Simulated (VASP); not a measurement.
# Si16B (a cell with a defect) in VASP: further runs

The runs below take Si16B (a cell with a defect) through single point, with PBE.

All numbers are computed with VASP 6.6.1; they aren't measurements. Logs are shortened: lines on timing, memory, paths and dates and some standing lists are left out, and cuts for length are marked.

## Step 1: The cell of the first run

The cell holds a defect, 17 atoms: a = 7.679 Å, b = 7.679 Å, c = 7.679 Å, α = 60.00°, β = 60.00°, γ = 60.00°.

## Step 2: Single point, PBE, collinear spin, zero start

INCAR reads:

```
SYSTEM = Si16B
  ALGO = Normal
  EDIFF = 1E-7
  ENCUT = 520
  GGA = PE
  ISIF = 2
  ISMEAR = -1
  ISPIN = 2
  LASPH = .True.
  LCHARG = .False.
  LORBIT = 11
  LREAL = Auto
  LWAVE = .False.
  MAGMOM = 0 0 0 0 0 0 0 0 0 0 0 0 0 0 0 0 0
  NBANDS = 52
  NELM = 150
  PREC = Accurate
  SIGMA = 0.05
```

KPOINTS reads:

```
k-points
0
Gamma
  2 2 2
  0 0 0
```

POSCAR reads:

```
Si16B
1.0
    0.0000000000      5.4300000000      5.4300000000
    5.4300000000      0.0000000000      5.4300000000
    5.4300000000      5.4300000000      0.0000000000
Si B
16 1
Direct
   -0.0018968692     -0.0022283610     -0.0022836096
    0.1183793738      0.1193738490      0.1297053407
   -0.0058195212     -0.0052117864      0.5043462247
    0.1205985267      0.1208379374      0.6260497238
    0.0027716390      0.4936187845     -0.0007826888
    0.1233977901      0.6128268877      0.1341160221
   -0.0020073665      0.4942357274      0.5078084715
    0.1255432781      0.6205524862      0.6269981584
    0.4924309392      0.0033149171     -0.0010497238
    0.6132965009      0.1218416206      0.1342357274
    0.4940055249     -0.0021086556      0.5078360958
    0.6199355433      0.1260128913      0.6267863720
    0.5071454880      0.5055248619      0.0014548803
    0.6305248619      0.6312062615      0.1339871087
    0.4984898711      0.4988950276      0.5059668508
    0.6253314917      0.6252394107      0.6254051565
    0.7947421731      0.7930847145      0.1776519337
```

Potentials or basis: VASP PAW PBE potentials, release 64 (Si, B).

The run is started by

```bash
$ cat potpaw_PBE.64/Si/POTCAR potpaw_PBE.64/B/POTCAR > POTCAR
$ mpirun -np 1 vasp_std > vasp.out
```

OUTCAR:

```text
SYSTEM = Si16B
   EDIFF = 1E-7
   ENCUT = 520
   GGA = PE
   ISIF = 2
   ISMEAR = -1
   ISPIN = 2
   LASPH = .True.
   LORBIT = 11
   LREAL = Auto
   NELM = 150
   PREC = Accurate

 ion  position               nearest neighbor table
   1  0.998  0.998  0.998-  17 2.22   4 2.33   2 2.34  10 2.41   6 2.41
   2  0.118  0.119  0.130-   1 2.34   9 2.35   5 2.35   3 2.35
   3  0.994  0.995  0.504-   4 2.35   8 2.35  12 2.35   2 2.35
   4  0.121  0.121  0.626-   1 2.33   7 2.34  11 2.34   3 2.35
   5  0.003  0.494  0.999-   8 2.33  14 2.34   2 2.35   6 2.35  17 2.65
   6  0.123  0.613  0.134-  17 2.13   7 2.34   5 2.35  13 2.41   1 2.41
   7  0.998  0.494  0.508-  16 2.34   8 2.34   4 2.34   6 2.34
   8  0.126  0.621  0.627-   5 2.33  15 2.34   7 2.34   3 2.35
   9  0.492  0.003  0.999-  12 2.33  14 2.34   2 2.35  10 2.35
  10  0.613  0.122  0.134-  17 2.13  11 2.34   9 2.35  13 2.41   1 2.41
  11  0.494  0.998  0.508-  16 2.34  12 2.34   4 2.34  10 2.34
  12  0.620  0.126  0.627-   9 2.33  15 2.34  11 2.34   3 2.35
  13  0.507  0.506  0.001-  16 2.36  14 2.39   6 2.41  10 2.41
  14  0.631  0.631  0.134-  15 2.33   9 2.34   5 2.34  17 2.38  13 2.39
  15  0.498  0.499  0.506-  14 2.33  16 2.34  12 2.34   8 2.34
  16  0.625  0.625  0.625-  15 2.34  11 2.34   7 2.34  13 2.36
  17  0.795  0.793  0.178-   6 2.13  10 2.13   1 2.22  14 2.38   5 2.65

  LATTYP: Found a face centered cubic cell.
 ALAT       =    10.8600000000

  Lattice vectors:

 A1 = (   0.0000000000,   5.4300000000,   5.4300000000)
 A2 = (   5.4300000000,   0.0000000000,   5.4300000000)
 A3 = (   5.4300000000,   5.4300000000,   0.0000000000)

Analysis of symmetry for initial positions (statically):
=====================================================================
 Subroutine PRICEL returns:
 Original cell was already a primitive cell.

 Routine SETGRP: Setting up the symmetry group for a
 face centered cubic supercell.

 Subroutine GETGRP returns: Found  1 space group operations
 (whereof  1 operations were pure point group operations)
 out of a pool of 48 trial point group operations.

The static configuration has the point symmetry C_1 .

Analysis of symmetry for dynamics (positions and initial velocities):
=====================================================================
 Subroutine PRICEL returns:
 Original cell was already a primitive cell.

 Routine SETGRP: Setting up the symmetry group for a
 face centered cubic supercell.

 Subroutine GETGRP returns: Found  1 space group operations
 (whereof  1 operations were pure point group operations)
 out of a pool of 48 trial point group operations.

The dynamic configuration has the point symmetry C_1 .

Analysis of structural, dynamic, and magnetic symmetry:
=====================================================================
 Subroutine PRICEL returns:
 Original cell was already a primitive cell.

 Routine SETGRP: Setting up the symmetry group for a
 face centered cubic supercell.

 Subroutine GETGRP returns: Found  1 space group operations
 (whereof  1 operations were pure point group operations)
 out of a pool of 48 trial point group operations.

The overall configuration has the point symmetry C_1 .

 Subroutine INISYM returns: Found  1 space group operations
 (whereof  1 operations are pure point group operations),
 and found     1 'primitive' translations

----------------------------------------------------------------------------------------

                                     Primitive cell

  volume of cell :     320.2060

  direct lattice vectors                    reciprocal lattice vectors
     0.000000000  5.430000000  5.430000000    -0.092081031  0.092081031  0.092081031
     5.430000000  0.000000000  5.430000000     0.092081031 -0.092081031  0.092081031
     5.430000000  5.430000000  0.000000000     0.092081031  0.092081031 -0.092081031

  length of vectors
     7.679179644  7.679179644  7.679179644     0.159489025  0.159489025  0.159489025

  position of ions in fractional coordinates (direct lattice)
     0.998103131  0.997771639  0.997716390
[... 54 lines left out ...]
  ---------------------------------------------------
  free energy    TOTEN  =       -88.69306131 eV

  energy without entropy =      -88.66606194  energy(sigma->0) =      -88.67956163

 E-fermi :   6.4349     XC(G=0):  -9.5700

 val. band max:        6.4191580373   @ k =   0.5000   0.5000   0.5000
 cond. band min:       6.5073715419   @ k =   0.5000   0.0000   0.5000
 fundamental gap:      0.0882135046
 Fermi energy:         6.4348723757

 spin component 1

 k-point     1 :       0.0000    0.0000    0.0000
  band No.  band energies     occupation
      1      -6.3304      1.00000
      2      -4.2014      1.00000
      3      -3.9064      1.00000
      4      -3.7854      1.00000
      5      -3.6227      1.00000
      6      -2.5142      1.00000
[... 373 lines left out ...]
     44       9.8983      0.00000
     45      10.2335      0.00000
 Fermi energy:         6.4348723757

 spin component 2

 k-point     1 :       0.0000    0.0000    0.0000
  band No.  band energies     occupation
      1      -6.3304      1.00000
      2      -4.2014      1.00000
      3      -3.9064      1.00000
      4      -3.7854      1.00000
      5      -3.6227      1.00000
      6      -2.5142      1.00000
[... 373 lines left out ...]
     44       9.8983      0.00000
     45      10.2335      0.00000
 [bands above 45 left out]

------------------------ aborting loop because EDIFF is reached ----------------------------------------

  FORCE on cell =-STRESS in cart. coord.  units (eV):
  Direction    XX          YY          ZZ          XY          YZ          ZX
  --------------------------------------------------------------------------------------
  -------------------------------------------------------------------------------------
  Total        5.9347284      5.9435619      6.8660202      1.0328424     -0.5874127     -0.6105504
  in kB       29.6949054     29.7391048     34.3547010      5.1679126     -2.9391683     -3.0549395
  external PRESSURE =      31.2629037 kB  Pullay stress =       0.0000000 kB

 VOLUME and BASIS-vectors are now :
 -----------------------------------------------------------------------------
  energy-cutoff  :      520.00
  volume of cell :      320.21
      direct lattice vectors                 reciprocal lattice vectors
     0.000000000  5.430000000  5.430000000    -0.092081031  0.092081031  0.092081031
     5.430000000  0.000000000  5.430000000     0.092081031 -0.092081031  0.092081031
     5.430000000  5.430000000  0.000000000     0.092081031  0.092081031 -0.092081031

 POSITION                                       TOTAL-FORCE (eV/Angst)
 -----------------------------------------------------------------------------------
     10.83550     10.83730     10.83760        -0.002633     -0.006941     -0.032258
      1.35250      1.34710      1.29100         0.010223      0.006791      0.017056
      8.14030      8.13700     10.80010        -0.000323     -0.000411     -0.010314
      4.05560      4.05430      1.31100        -0.004616     -0.002722      0.008952
      8.10610      5.44080      2.69540        -0.001858     -0.005944     -0.015967
      4.05590      1.39830      3.99770         0.011114      0.001124      0.010257
[... 9 lines left out ...]
      6.79100      6.79150      6.79060        -0.004698     -0.003714      0.003665
      5.27110      5.28010      8.62190         0.000033      0.008626      0.016712
 -----------------------------------------------------------------------------------
    total drift:                               -0.001422     -0.001745     -0.008782

  FREE ENERGIE OF THE ION-ELECTRON SYSTEM (eV)
  ---------------------------------------------------
  free  energy   TOTEN  =       -88.6930613131 eV

  energy  without entropy=      -88.6660619371  energy(sigma->0) =      -88.67956163

 total charge

# of ion       s       p       d       tot
------------------------------------------
    1        0.753   0.920   0.000   1.673
    2        0.754   0.942   0.000   1.696
    3        0.739   0.961   0.000   1.700
    4        0.745   0.957   0.000   1.702
    5        0.755   0.930   0.000   1.685
    6        0.741   0.935   0.000   1.677
[... 9 lines left out ...]
   16        0.744   0.949   0.000   1.693
   17        0.799   0.853   0.000   1.652
--------------------------------------------------
tot         12.766  15.916   0.000  28.683

 magnetization (x)

# of ion       s       p       d       tot
------------------------------------------
    1        0.000   0.000   0.000   0.000
    2        0.000   0.000   0.000   0.000
    3        0.000   0.000   0.000   0.000
    4        0.000  -0.000   0.000  -0.000
    5        0.000  -0.000   0.000  -0.000
    6       -0.000   0.000   0.000  -0.000
[... 9 lines left out ...]
   16        0.000   0.000   0.000   0.000
   17       -0.000  -0.000   0.000  -0.000
--------------------------------------------------
tot         -0.000   0.000   0.000  -0.000
```

Wall time 6.5 min (1 thread of Intel Xeon Platinum 8488C (Sapphire Rapids), shared host); peak memory 0.69 GiB.

Results:

```
Free energy                                           : -88.6931 eV
Pressure                                              : 3.1 GPa
Largest force                                         : 0.033 eV/Å
Net moment                                            : 0.00 μB per cell
Valence electrons inside the program's atomic spheres : Si 1.67, 1.70, 1.69, 1.68 (each value once); B 1.65
```

Forces in eV/Å, atoms in the order of the input:
```
Si  -0.003 -0.007 -0.032
Si   0.010  0.007  0.017
Si   0.000  0.000 -0.010
Si  -0.005 -0.003  0.009
Si  -0.002 -0.006 -0.016
Si   0.011  0.001  0.010
Si   0.001 -0.005 -0.002
Si   0.001  0.003  0.002
Si  -0.003  0.006 -0.006
Si   0.002  0.005  0.008
Si  -0.004 -0.001 -0.001
Si   0.002  0.004  0.000
Si  -0.003 -0.008 -0.002
Si  -0.002  0.001  0.004
Si  -0.001 -0.003 -0.002
Si  -0.005 -0.004  0.004
B    0.000  0.009  0.017
```

Stress tensor (GPa, compression positive):
```
 2.97  0.52 -0.31
 0.52  2.97 -0.29
-0.31 -0.29  3.44
```

Levels at points of the mesh, in eV from the Fermi level:
Spin up:
```
           k point  band 31  band 32  band 33  band 34  band 35  band 36
(0.00, 0.00, 0.00)    -0.86    -0.53    -0.47    -0.26     0.18     0.20
(0.50, 0.00, 0.00)    -1.26    -1.18    -0.98    -0.23     0.43     1.04
(0.00, 0.50, 0.00)    -1.25    -1.18    -0.98    -0.22     0.43     1.04
(0.00, 0.00, 0.50)    -1.22    -1.19    -1.16     0.21     0.75     1.08
(0.50, 0.50, 0.50)    -1.25    -1.17    -1.12    -0.02     0.40     1.06
(0.50, 0.50, 0.00)    -1.78    -1.75    -0.61     0.27     0.78     1.19
(0.00, 0.50, 0.50)    -1.75    -1.73    -0.63     0.07     0.65     1.24
(0.50, 0.00, 0.50)    -1.75    -1.73    -0.63     0.07     0.65     1.25
```
Spin down:
| k point | band 31 | band 32 | band 33 | band 34 | band 35 | band 36 |
| --- | --- | --- | --- | --- | --- | --- |
| (0.00, 0.00, 0.00) | -0.86 | -0.53 | -0.47 | -0.26 | 0.18 | 0.20 |
| (0.50, 0.00, 0.00) | -1.26 | -1.18 | -0.98 | -0.23 | 0.43 | 1.04 |
| (0.00, 0.50, 0.00) | -1.25 | -1.18 | -0.98 | -0.22 | 0.43 | 1.04 |
| (0.00, 0.00, 0.50) | -1.22 | -1.19 | -1.16 | 0.21 | 0.75 | 1.08 |
| (0.50, 0.50, 0.50) | -1.25 | -1.17 | -1.12 | -0.02 | 0.40 | 1.06 |
| (0.50, 0.50, 0.00) | -1.78 | -1.75 | -0.61 | 0.27 | 0.78 | 1.19 |
| (0.00, 0.50, 0.50) | -1.75 | -1.73 | -0.63 | 0.07 | 0.65 | 1.24 |
| (0.50, 0.00, 0.50) | -1.75 | -1.73 | -0.63 | 0.07 | 0.65 | 1.25 |

Caveat: the k points lie up to 0.50 Å⁻¹ apart; no moment was typed at the start, so none could form.

[end of part 1 of 2]
